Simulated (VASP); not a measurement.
Here is a VASP 6.6.1 calculation.

The input INCAR:

```
SYSTEM = Gd
PREC = Accurate
ENCUT = 520
EDIFF = 1E-8
ISMEAR = -1
SIGMA = 0.05
LREAL = .False.
LASPH = .True.
NELM = 200
ALGO = Normal
ISIF = 2
LWAVE = .False.
LCHARG = .False.
ISPIN = 2
MAGMOM = 7
LORBIT = 11
LMAXMIX = 6
GGA = PE
LEFG = .True.
NBANDS = 19
GGA_COMPAT = .False.
```

Contents of KPOINTS:

```
Automatic mesh
0
Gamma
  10 10 10
  0 0 0
```

Contents of POSCAR:

```
Gd
1.0
    3.1942133354      0.0000000000      0.0000000000
    0.0000000000      3.1942133354      0.0000000000
    0.0000000000      0.0000000000      3.1942133354
Gd
1
Direct
    0.0000000000      0.0000000000      0.0000000000
```

Potentials or basis: VASP PAW PBE potentials, release 64 (Gd).

The run is started by

```sh
$ cat potpaw_PBE.64/Gd/POTCAR > POTCAR
$ mpirun -np 1 vasp_std > vasp.out
```

Q: What does it give for the net moment?

A: 7.87 μB per cell.

Q: Estimate the site moments.

A: Gd +7.16 μB.

Q: Predict the pressure.

A: 1.8 GPa.

 The state reached can hang on the start; a lower one may exist.

Timing: a run of the VASP calculation behind this took 42 s of wall time on one MPI rank of Intel Xeon 6975P-C (Granite Rapids). The host was shared, so the time is rough.
